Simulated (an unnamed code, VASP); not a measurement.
**One calculation of Mg2Sn, two programs**

```
Sn Mg
1.0
     0.00000    3.44753    3.44753
     3.44753    0.00000    3.44753
     3.44753    3.44753    0.00000
Sn Mg
1 2
Cartesian
  0.0000 0.0000 0.0000
  1.7238 1.7238 1.7238
  5.1713 5.1713 5.1713
```

Change from the starting cell: hydrostatic strain +2.0%.

Alike in both runs: task single point; functional HSE06; k mesh 4 × 4 × 4; occupations fermi-dirac, width 0.02 eV; no spin polarisation.

```csv
,VASP,unnamed code
version,VASP 6.6.1,unnamed code
potentials or method,"VASP PAW PBE potentials, release 64 (Sn_d, Mg)","plane waves, PAW"
plane-wave cutoff (eV),520,420
valence electrons in the cell,18,34
```

The unnamed code gave:

```
pressure (GPa) : -2.4
```

Task: What did VASP give for the same quantities?

Result: Pressure (GPa): -2.5.

The functional is the same, so the differences come from potentials, cutoffs and numerics. VASP's potentials hold 18 valence electrons a cell and the unnamed code's 34, so a difference there can come from the potentials and not from the codes. The unnamed code's warnings: stress exchange threshold loose, stress scf threshold loose.

Cost of the runs:

|  | VASP | unnamed code |
| --- | --- | --- |
| wall time | not given | 27 s |
| run on | 1 core | 2 threads |
| processor | Intel Xeon 6975P-C (Granite Rapids) | AMD EPYC 7R13 (Zen 3) |
| GPUs | none | 1 NVIDIA H100 GPU |
| launch command | `mpirun -np 1 vasp_std > vasp.out` | not recorded |

Each time is that of a single run on a shared host, so it is rough. A time includes anything else that the run computed. The unnamed code was a development build. These times show the scale of the cost.
